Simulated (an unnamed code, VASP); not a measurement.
**One calculation of MnVC4N4, two programs**

```
Mn V C N
1.0
     5.90539    0.00000    0.00000
     0.00000    5.90539    0.00000
     0.00000    0.00000    5.90539
Mn V C N
1 1 4 4
Cartesian
  0.0000 0.0000 0.0000
  2.9527 2.9527 2.9527
  1.1567 1.1567 1.1567
  1.1567 4.7487 4.7487
  4.7487 1.1567 4.7487
  4.7487 4.7487 1.1567
  1.8399 1.8399 1.8399
  1.8399 4.0655 4.0655
  4.0655 1.8399 4.0655
  4.0655 4.0655 1.8399
```

Alike in both runs: functional PBE; k mesh 4 × 4 × 4; occupations gaussian, width 0.1 eV; collinear spin.

The unnamed code relaxed the structure, and its values are those at the end. VASP's run is a single point on that final structure, the one shown.

```csv
,VASP,unnamed code
version,VASP 6.6.1,unnamed code
potentials or method,"VASP PAW PBE potentials, release 64 (Mn_pv, V_sv, C, N)","scalar-relativistic, plane waves, PAW"
plane-wave cutoff (eV),520,420
valence electrons in the cell,62,64
```

```csv
,VASP,unnamed code,unnamed code less VASP
gap on the k mesh at the Fermi level (eV),none,none,-
pressure (GPa),-0.4,0.0,+0.36
rms of the force components (eV/Å),0.388,0.021,-0.3673
net moment per atom (μB),0.20,0.60,+0.400
size of the moment on the site where the two differ most (μB),1.70,1.18,-0.515
```

The net moments are unlike, so the other rows may belong to different states. Site moments also hang on the region over which each program counts them. A gap of «none» marks a metal or a gap that the smearing closes. VASP's potentials hold 62 valence electrons a cell and the unnamed code's 64, so a difference there can come from the potentials and not from the codes.

Noted on VASP's run: the standard files for N, O and F lose accuracy on very short bonds.

How long it took:

- unnamed code: 58 s of wall time on 1 thread of an AMD EPYC 9R14 (Zen 4), started by `dft run input.yaml --threads 1 --pin off --max-ram 2560MiB --backend cpu --events-out ev --progress --plain --runs-dir out`.

Each time is that of a single run on a shared host, so it is rough. The unnamed code's time covers its whole relaxation, of 5 steps. The unnamed code was a development build.
